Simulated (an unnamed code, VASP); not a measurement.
## AlBSb2: VASP beside the unnamed code

```xyz
8
Lattice="-2.8914 2.8914 5.5788 2.8914 -2.8914 5.5788 2.8914 2.8914 -5.5788" Properties=species:S:1:pos:R:3 pbc="T T T"
B     0.0000    0.0000    0.0000
B     0.0000    2.8914    2.7894
Sb    1.1532    1.4457    1.3947
Sb    1.4457   -1.7382    4.1841
Sb    1.7382    1.4457    6.9735
Sb   -1.4457    1.7382    4.1841
Al    0.0000    0.0000    5.5788
Al    2.8914    0.0000    2.7894
```

Alike in both runs: task single point; functional PBE; k mesh 6 × 6 × 6; no spin polarisation.

|  | VASP | unnamed code |
| --- | --- | --- |
| version | VASP 6.6.1 | unnamed code |
| potentials or method | VASP PAW PBE potentials, release 64 (B, Sb, Al) | plane waves, PAW |
| plane-wave cutoff (eV) | 520 | 420 |
| occupations | gaussian, width 0.01 eV | fixed |
| valence electrons in the cell | 32 | 72 |

VASP gave:

| Quantity | Value |
| --- | --- |
| gap on the k mesh at the Fermi level (eV) | 0.64 |
| pressure (GPa) | 1.4 |
| rms of the force components (eV/Å) | 0.039 |

Question: Which values does the unnamed code return?

Answer: gap on the k mesh at the Fermi level (eV): 0.65; pressure (GPa): 1.1; rms of the force components (eV/Å): 0.041.

VASP's potentials hold 32 valence electrons a cell and the unnamed code's 72, so a difference there can come from the potentials and not from the codes.

Neither program's run includes spin-orbit coupling.

Time and hardware:

|  | VASP | unnamed code |
| --- | --- | --- |
| wall time | not given | 13 s |
| run on | 1 core | 2 threads |
| processor | Intel Xeon Platinum 8488C (Sapphire Rapids) | Arm Neoverse V2 |
| launch command | `mpirun -np 1 vasp_std > vasp.out` | `dft run input.yaml --threads 2 --pin off --max-ram 3686MiB --backend cpu --events-out ev --progress --plain --runs-dir out` |

Each run was timed once on a host shared with other jobs, which can slow it. A time includes anything else that the run computed. The unnamed code was a development build. These times show the scale of the cost.
